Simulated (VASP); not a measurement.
# SrTiO3 (Pm-3m) in VASP: notebook

SrTiO3 is run at these levels: PBEsol; tasks: single point, relaxation of cell and atoms.

Program: VASP 6.6.1. These are calculated values, not measurements. Logs are shortened: lines on timing, memory, paths and dates and some standing lists are left out, and cuts for length are marked.

**1. The cell of the first run**

Symmetry: Pm-3m, No. 221, cubic system. The conventional cell has a = 3.913 Å, b = 3.913 Å, c = 3.913 Å, α = 90.00°, β = 90.00°, γ = 90.00°. Within 3.6 Å of Sr (site symmetry m-3m) lie 12 O at 2.77 Å and 8 Ti at 3.39 Å. Ti (site symmetry m-3m) has 6 O at 1.96 Å within 2.6 Å. Within 2.6 Å of O (site symmetry 4/mmm) lie 2 Ti at 1.96 Å.

**2. Single point, PBEsol**

Input file INCAR:

```
SYSTEM = SrTiO3
ALGO = Normal
EDIFF = 1E-6
ENCUT = 600
GGA = PS
GGA_COMPAT = .False.
ISIF = 2
ISMEAR = 0
LASPH = .True.
LCHARG = .True.
LELF = .True.
LREAL = .False.
LVHAR = .True.
LWAVE = .False.
NBANDS = 28
NELM = 120
PREC = Accurate
SIGMA = 0.1
```

Input file KPOINTS:

```
k-points
0
Gamma
  6 6 6
  0 0 0
```

Input file POSCAR:

```
SrTiO3
1.0
    3.9127013100      0.0000000000      0.0000000000
    0.0000000000      3.9127013100      0.0000000000
    0.0000000000      0.0000000000      3.9127013100
Sr Ti O
1 1 3
Direct
    0.0000000000      0.0000000000      0.0000000000
    0.5000000000      0.5000000000      0.5000000000
    0.5000000000      0.5000000000      0.0000000000
    0.5000000000      0.0000000000      0.5000000000
    0.0000000000      0.5000000000      0.5000000000
```

Potentials or basis: VASP PAW PBE potentials, release 64 (Sr_sv, Ti_sv, O).

On the command line:

```bash
$ cat potpaw_PBE.64/Sr_sv/POTCAR potpaw_PBE.64/Ti_sv/POTCAR potpaw_PBE.64/O/POTCAR > POTCAR
$ mpirun -np 1 vasp_std > vasp.out
```

OUTCAR:

```text
SYSTEM = SrTiO3
   EDIFF = 1E-6
   ENCUT = 600
   GGA = PS
   ISIF = 2
   ISMEAR = 0
   LASPH = .True.
   LREAL = .False.
   NELM = 120
   PREC = Accurate

 ion  position               nearest neighbor table
   1  0.000  0.000  0.000-   3 2.77   4 2.77   5 2.77   4 2.77   5 2.77   3 2.77   5 2.77   5 2.77
                             3 2.77   4 2.77   4 2.77   3 2.77   2 3.39   2 3.39   2 3.39   2 3.39
   2  0.500  0.500  0.500-   3 1.96   4 1.96   5 1.96   3 1.96   4 1.96   5 1.96   1 3.39   1 3.39
                             1 3.39   1 3.39   1 3.39   1 3.39   1 3.39   1 3.39
   3  0.500  0.500  0.000-   2 1.96   2 1.96   1 2.77   1 2.77   1 2.77   1 2.77
   4  0.500  0.000  0.500-   2 1.96   2 1.96   1 2.77   1 2.77   1 2.77   1 2.77
   5  0.000  0.500  0.500-   2 1.96   2 1.96   1 2.77   1 2.77   1 2.77   1 2.77

  LATTYP: Found a simple cubic cell.
 ALAT       =     3.9127013100

  Lattice vectors:

 A1 = (   3.9127013100,   0.0000000000,   0.0000000000)
 A2 = (   0.0000000000,   3.9127013100,   0.0000000000)
 A3 = (   0.0000000000,   0.0000000000,   3.9127013100)

Analysis of symmetry for initial positions (statically):
=====================================================================
 Subroutine PRICEL returns:
 Original cell was already a primitive cell.

 Routine SETGRP: Setting up the symmetry group for a
 simple cubic supercell.

 Subroutine GETGRP returns: Found 48 space group operations
 (whereof 48 operations were pure point group operations)
 out of a pool of 48 trial point group operations.

The static configuration has the point symmetry O_h .

Analysis of symmetry for dynamics (positions and initial velocities):
=====================================================================
 Subroutine PRICEL returns:
 Original cell was already a primitive cell.

 Routine SETGRP: Setting up the symmetry group for a
 simple cubic supercell.

 Subroutine GETGRP returns: Found 48 space group operations
 (whereof 48 operations were pure point group operations)
 out of a pool of 48 trial point group operations.

The dynamic configuration has the point symmetry O_h .

 Subroutine INISYM returns: Found 48 space group operations
 (whereof 48 operations are pure point group operations),
 and found     1 'primitive' translations

----------------------------------------------------------------------------------------

                                     Primitive cell

  volume of cell :      59.9005

  direct lattice vectors                    reciprocal lattice vectors
     3.912701310  0.000000000  0.000000000     0.255577904  0.000000000  0.000000000
     0.000000000  3.912701310  0.000000000     0.000000000  0.255577904  0.000000000
     0.000000000  0.000000000  3.912701310     0.000000000  0.000000000  0.255577904

  length of vectors
     3.912701310  3.912701310  3.912701310     0.255577904  0.255577904  0.255577904

  position of ions in fractional coordinates (direct lattice)
     0.000000000  0.000000000  0.000000000
     0.500000000  0.500000000  0.500000000
     0.500000000  0.500000000  0.000000000
     0.500000000  0.000000000  0.500000000
     0.000000000  0.500000000  0.500000000

  ion indices of the primitive-cell ions
   primitive index   ion index
                 1           1
                 2           2
                 3           3
                 4           4
                 5           5

----------------------------------------------------------------------------------------

 KPOINTS: k-points

Automatic generation of k-mesh.
 Grid dimensions read from file:
 generate k-points for:    6    6    6

 Generating k-lattice:

  Cartesian coordinates                     Fractional coordinates (reciprocal lattice)
     0.042596317  0.000000000  0.000000000     0.166666667  0.000000000  0.000000000
     0.000000000  0.042596317  0.000000000     0.000000000  0.166666667  0.000000000
     0.000000000  0.000000000  0.042596317     0.000000000  0.000000000  0.166666667

  Length of vectors
     0.042596317  0.042596317  0.042596317

  Shift w.r.t. Gamma in fractional coordinates (k-lattice)
     0.000000000  0.000000000  0.000000000

 Subroutine IBZKPT returns following result:
 ===========================================

 Found     20 irreducible k-points:

 Following reciprocal coordinates:
            Coordinates               Weight
  0.000000  0.000000  0.000000      1.000000
  0.166667  0.000000  0.000000      6.000000
  0.333333  0.000000  0.000000      6.000000
  0.500000  0.000000  0.000000      3.000000
  0.166667  0.166667  0.000000     12.000000
  0.333333  0.166667  0.000000     24.000000
[... 12 lines left out ...]
  0.500000  0.500000  0.333333      6.000000
  0.500000  0.500000  0.500000      1.000000
   k-points           NKPTS =     20   k-points in BZ     NKDIM =     20   number of bands    NBANDS=     28
   number of dos      NEDOS =    301   number of ions     NIONS =      5
   total plane-waves  NPLWV =  32768
   dimension x,y,z NGX =    32 NGY =   32 NGZ =   32
   dimension x,y,z NGXF=    64 NGYF=   64 NGZF=   64
   ions per type =               1   1   3
   NGX,Y,Z   is equivalent  to a cutoff of  13.60, 13.60, 13.60 a.u.
   NGXF,Y,Z  is equivalent  to a cutoff of  27.19, 27.19, 27.19 a.u.
 SYSTEM =  SrTiO3
   PREC   = accura    normal or accurate (medium, high low for compatibility)
   ISTART =      0    job   : 0-new  1-cont  2-samecut
   ICHARG =      2    charge: 1-file 2-atom 10-const
   ISPIN  =      1    spin polarized calculation?
   LNONCOLLINEAR =      F non collinear calculations
   LSORBIT =      F    spin-orbit coupling
   LASPH  =      T    aspherical Exc in radial PAW
   ENCUT  =  600.0 eV  44.10 Ry    6.64 a.u.   7.81  7.81  7.81*2*pi/ulx,y,z
   NELM   =    120;   NELMIN=  2; NELMDL= -5     # of ELM steps
   EDIFF  = 0.1E-05   stopping-criterion for ELM
   LREAL  =      F    real-space projection
   EDIFFG = 0.1E-04   stopping-criterion for IOM
   NSW    =      0    number of steps for IOM
   IBRION =     -1    ionic relax: 0-MD 1-quasi-New 2-CG
   NFREE  =      0    steps in history (QN), initial steepest desc. (CG)
   ISIF   =      2    stress and relaxation
   ISYM   =      2    0-nonsym 1-usesym 2-fastsym
   POTIM  = 0.5000    time-step for ionic-motion
   TEBEG  =    0.0;   TEEND  =   0.0 temperature during run
   PSTRESS=    0.0 pullay stress
   NELECT =      40.0000    total number of electrons
   NUPDOWN=      -1.0000    fix difference up-down
   EMIN   =  10.00;   EMAX   =-10.00  energy-range for DOS
   EFERMI =   0.00;   METHOD = LEGACY
   ISMEAR =     0;   SIGMA  =   0.10  broadening in eV -4-tet -1-fermi 0-gaus
   EFERMI_NEDOS =   21; number of points for ismear=-14 and -15
   IALGO  =     38    algorithm
   IMIX   =      4    mixing-type and parameters
     AMIX     =   0.40;   BMIX     =  1.00
     AMIX_MAG =   1.60;   BMIX_MAG =  1.00
  volume/ion in A,a.u.               =      11.98        80.85
  Fermi-wavevector in a.u.,A,eV,Ry     =   1.430929  2.704064 27.858721  2.047558
  Thomas-Fermi vector in A             =   2.550721
   LORBIT       =      0    0 simple, 1 ext, 2 COOP (PROOUT), +10 PAW based schemes
   GGA     = PS    functional components
   LHFCALC =     F    Hartree Fock is set to
   AEXX    =    0.0000 exact exchange contribution
   IVDW    =     0    specifies the selected vdW correction
   LEPSILON=     F    determine dielectric tensor
   LRPA    =     F    only Hartree local field effects (RPA)
 non-spin polarized calculation
 Gauss-broadening in eV      SIGMA  =   0.10
  energy-cutoff  :      600.00
  volume of cell :       59.90
 maximum number of plane-waves:      2016
 NGX is ok and might be reduce to    32

 number of electron      39.9999977 magnetization

 Free energy of the ion-electron system (eV)
  ---------------------------------------------------
  ext. energy  EPLUGINS =         0.00000000
  ---------------------------------------------------
  free energy    TOTEN  =       -42.01691591 eV

  energy without entropy =      -42.01691591  energy(sigma->0) =      -42.01691591

 E-fermi :   4.5065     XC(G=0): -11.5080

 val. band max:        3.9758491389   @ k =   0.5000   0.5000   0.5000
 cond. band min:       5.7668495574   @ k =   0.0000   0.0000   0.0000
 fundamental gap:      1.7910004184
 Fermi energy:         4.5064601856

 k-point     1 :       0.0000    0.0000    0.0000
  band No.  band energies     occupation
      1     -52.2500      2.00000
      2     -28.6860      2.00000
      3     -28.6080      2.00000
      4     -28.6080      2.00000
      5     -28.6080      2.00000
      6     -13.3621      2.00000
[... 20 lines left out ...]
     27       9.2486      0.00000
     28       9.9438      0.00000

 k-point     2 :       0.1667    0.0000    0.0000
  band No.  band energies     occupation
      1     -52.2496      2.00000
      2     -28.7163      2.00000
      3     -28.6072      2.00000
      4     -28.6072      2.00000
      5     -28.5895      2.00000
      6     -13.3806      2.00000
[... 20 lines left out ...]
     27       9.7280      0.00000
     28      10.6031      0.00000

 k-point     3 :       0.3333    0.0000    0.0000
  band No.  band energies     occupation
      1     -52.2488      2.00000
      2     -28.7634      2.00000
      3     -28.6058      2.00000
      4     -28.6058      2.00000
      5     -28.5656      2.00000
      6     -13.5042      2.00000
[... 20 lines left out ...]
     27      10.7090      0.00000
     28      12.0207      0.00000

 k-point     4 :       0.5000    0.0000    0.0000
  band No.  band energies     occupation
      1     -52.2485      2.00000
      2     -28.7844      2.00000
      3     -28.6050      2.00000
      4     -28.6050      2.00000
      5     -28.5560      2.00000
      6     -13.5859      2.00000
[... 454 lines left out ...]
     27      11.7597      0.00000
     28      12.0655      0.00000

 k-point    19 :       0.5000    0.5000    0.3333
  band No.  band energies     occupation
      1     -52.2458      2.00000
      2     -28.6739      2.00000
      3     -28.6739      2.00000
      4     -28.6554      2.00000
      5     -28.6292      2.00000
      6     -12.1939      2.00000
[... 20 lines left out ...]
     27      11.7895      0.00000
     28      12.3327      0.00000

 k-point    20 :       0.5000    0.5000    0.5000
  band No.  band energies     occupation
      1     -52.2454      2.00000
      2     -28.6730      2.00000
      3     -28.6730      2.00000
      4     -28.6730      2.00000
      5     -28.6246      2.00000
      6     -12.0071      2.00000
[... 20 lines left out ...]
     27      12.3329      0.00000
     28      12.3329      0.00000

------------------------ aborting loop because EDIFF is reached ----------------------------------------

  FORCE on cell =-STRESS in cart. coord.  units (eV):
  Direction    XX          YY          ZZ          XY          YZ          ZX
  --------------------------------------------------------------------------------------
  -------------------------------------------------------------------------------------
  Total       -0.9342258     -0.9342258     -0.9342258      0.0000000     -0.0000000     -0.0000000
  in kB      -24.9880499    -24.9880499    -24.9880499      0.0000000     -0.0000000     -0.0000000
  external PRESSURE =     -24.9880499 kB  Pullay stress =       0.0000000 kB

 VOLUME and BASIS-vectors are now :
 -----------------------------------------------------------------------------
  energy-cutoff  :      600.00
  volume of cell :       59.90
      direct lattice vectors                 reciprocal lattice vectors
     3.912701310  0.000000000  0.000000000     0.255577904  0.000000000  0.000000000
     0.000000000  3.912701310  0.000000000     0.000000000  0.255577904  0.000000000
     0.000000000  0.000000000  3.912701310     0.000000000  0.000000000  0.255577904

 POSITION                                       TOTAL-FORCE (eV/Angst)
 -----------------------------------------------------------------------------------
      0.00000      0.00000      0.00000         0.000000      0.000000      0.000000
      1.95635      1.95635      1.95635         0.000000      0.000000      0.000000
      1.95635      1.95635      0.00000         0.000000      0.000000      0.000000
      1.95635      0.00000      1.95635         0.000000      0.000000      0.000000
      0.00000      1.95635      1.95635         0.000000      0.000000      0.000000
 -----------------------------------------------------------------------------------
    total drift:                                0.000000     -0.000000     -0.000000

  FREE ENERGIE OF THE ION-ELECTRON SYSTEM (eV)
  ---------------------------------------------------
  free  energy   TOTEN  =       -42.0169159084 eV

  energy  without entropy=      -42.0169159084  energy(sigma->0) =      -42.01691591
```

Run time: 37 s. Hardware: 1 thread of Intel Xeon 8481C, shared host; peak memory 0.2 GiB.

Results:

```
Free energy            : -42.0169 eV
Pressure               : -2.5 GPa
Band gap on the k mesh : 1.79 eV (least direct gap 2.15 eV)
```

Caveat: the PAW data sets were made with another functional, which shifts forces and pressure a little. A k mesh can miss the band edges.

**3. Single point, PBEsol**

This run uses another cell than the first one, of 11.78 Å³/atom.

Input file INCAR:

```
  PREC = Accurate
  ENCUT = 600
  EDIFF = 1E-6
  ISMEAR = 0
  SIGMA = 0.02
  LREAL = False
  LASPH = True
  NELM = 120
  ALGO = Normal
  ISIF = 2
  LWAVE = False
  LCHARG = False
  GGA = PS
  NBANDS = 28
  GGA_COMPAT = False
```

Input file KPOINTS:

```
Automatic mesh
0
Gamma
  8 8 8
```

Changes to POSCAR since step 2:

```diff
@@ -2,5 +2,5 @@
 1.0
-    3.9127013100      0.0000000000      0.0000000000
-    0.0000000000      3.9127013100      0.0000000000
-    0.0000000000      0.0000000000      3.9127013100
+    3.8911252431      0.0000000000      0.0000000000
+    0.0000000000      3.8911252431      0.0000000000
+    0.0000000000      0.0000000000      3.8911252431
 Sr Ti O
```

Potentials or basis: VASP PAW PBE potentials, release 64 (Sr_sv, Ti_sv, O).

On the command line:

```bash
$ cat potpaw_PBE.64/Sr_sv/POTCAR potpaw_PBE.64/Ti_sv/POTCAR potpaw_PBE.64/O/POTCAR > POTCAR
$ mpirun -np 1 vasp_std > vasp.out
```

Wall time 58 s (1 thread of Intel Xeon 8481C, shared host); peak memory 0.22 GiB.

Results (log left out):

| Property | Result |
| --- | --- |
| Free energy | -42.0215 eV |
| Pressure | 0.5 GPa |
| Band gap on the k mesh | 1.82 eV (least direct gap 2.17 eV) |

Levels at points of the mesh, in eV from the valence-band top:
```
           k point  band 16  band 17  band 18  band 19  band 20  band 21  band 22  band 23  band 24  band 25
(0.00, 0.00, 0.00)    -1.20    -1.20    -0.35    -0.35    -0.35     1.82     1.82     1.82     4.41     4.41
(0.50, 0.00, 0.00)    -2.42    -2.42    -2.07    -0.74    -0.74     2.00     3.83     3.83     4.43     6.66
(0.50, 0.50, 0.00)    -2.95    -1.74    -1.60    -1.60    -0.10     3.84     3.84     4.30     5.41     7.90
(0.50, 0.50, 0.50)    -3.81    -3.81     0.00     0.00     0.00     4.54     4.54     4.54     6.91     6.91
```

Caveat: the PAW data sets were made with another functional, which shifts forces and pressure a little.

**4. Relaxation of cell and atoms, PBEsol**

Input file INCAR:

```
SYSTEM = SrTiO3
  PREC = Accurate
  ENCUT = 600
  EDIFF = 1E-7
  ISMEAR = 0
  SIGMA = 0.02
  LREAL = .FALSE.
  LASPH = .TRUE.
  NELM = 120
  ALGO = Normal
  ISIF = 3
  LWAVE = .FALSE.
  LCHARG = .FALSE.
  GGA = PS
  IBRION = 2
  NSW = 100
  EDIFFG = -0.002
  GGA_COMPAT = .FALSE.
  NELMIN = 4
```

Input file KPOINTS:

```
regular mesh
0
G
  8 8 8
  0 0 0
```

Changes to POSCAR since step 3:

```diff
@@ -2,5 +2,5 @@
 1.0
-    3.8911252431      0.0000000000      0.0000000000
-    0.0000000000      3.8911252431      0.0000000000
-    0.0000000000      0.0000000000      3.8911252431
+    3.9127013100      0.0000000000      0.0000000000
+    0.0000000000      3.9127013100      0.0000000000
+    0.0000000000      0.0000000000      3.9127013100
 Sr Ti O
```

On the command line:

```bash
$ cat potpaw_PBE.64/Sr_sv/POTCAR potpaw_PBE.64/Ti_sv/POTCAR potpaw_PBE.64/O/POTCAR > POTCAR
$ mpirun -np 1 vasp_std > vasp.out
```

Wall time 2 min (1 thread of Intel Xeon 8481C, shared host); peak memory 0.23 GiB.

The run converged. Its results:

| Item | Value |
| --- | --- |
| Free energy | -42.0241 eV |
| Relaxed volume | 11.82 Å³/atom |
| Relaxed cell | a = 3.895 Å, b = 3.895 Å, c = 3.895 Å, α = 90.00°, β = 90.00°, γ = 90.00° |
| Space group after relaxing (to 0.1 Å) | Pm-3m (No. 221) |
| Energy gained by relaxing | 1.3 meV/atom |
| Ionic steps | 3 |
| Pressure after relaxing | 0.0 GPa |
| Band gap on the k mesh | 1.82 eV (least direct gap 2.17 eV) |

Step by step:
| step | energy change (eV) | largest force (eV/Å) | pressure (GPa) | volume (Å³) |
| --- | --- | --- | --- | --- |
| 1 | 0.0000 | 0.0000 | -2.49 | 59.90 |
| 2 | -0.0005 | 0.0000 | 2.51 | 58.30 |
| 3 | -0.0065 | 0.0000 | -0.01 | 59.08 |

Final structure:
```yaml
crystal:
  lattice:
    - [3.89467, 0.00000, 0.00000]
    - [0.00000, 3.89467, 0.00000]
    - [0.00000, 0.00000, 3.89467]
  atoms:
    - { symbol: Sr, position: [0.00000, 0.00000, 0.00000] }
    - { symbol: Ti, position: [0.50000, 0.50000, 0.50000] }
    - { symbol: O, position: [0.50000, 0.50000, 0.00000] }
    - { symbol: O, position: [0.50000, 0.00000, 0.50000] }
    - { symbol: O, position: [0.00000, 0.50000, 0.50000] }
```

Levels at points of the mesh, in eV from the valence-band top:
```csv
k point,band 17,band 18,band 19,band 20,band 21,band 22,band 23,band 24
"(0.00, 0.00, 0.00)",-1.20,-0.35,-0.35,-0.35,1.82,1.82,1.82,4.39
"(0.50, 0.00, 0.00)",-2.41,-2.06,-0.74,-0.74,2.00,3.82,3.82,4.41
"(0.50, 0.50, 0.00)",-1.74,-1.60,-1.60,-0.10,3.83,3.83,4.28,5.38
"(0.50, 0.50, 0.50)",-3.80,0.00,0.00,0.00,4.52,4.52,4.52,6.90
```

Caveat: the PAW data sets were made with another functional, which shifts forces and pressure a little. A k mesh can miss the band edges.

**5. Summary**

```tsv
task	cell	k mesh	smearing	gap on the mesh (eV)	pressure (GPa)
single point	a = 3.913 Å, 5 atoms	6 × 6 × 6	gaussian 0.1 eV	1.79	-2.5
single point	a = 3.891 Å, 5 atoms	8 × 8 × 8	gaussian 0.02 eV	1.82	0.5
relaxation of cell and atoms	relaxed from a = 3.913 Å, 5 atoms	8 × 8 × 8	gaussian 0.02 eV	1.82	0.0
```

Alike in all rows: level PBEsol; potentials or basis VASP PAW PBE potentials, release 64 (Sr_sv, Ti_sv, O); no spin polarisation; cutoff (eV) 600.

Caveats: the PAW data sets were made with another functional, which shifts forces and pressure a little.

Total energies depend on the potentials used, so only differences within one code and one set of settings carry meaning.
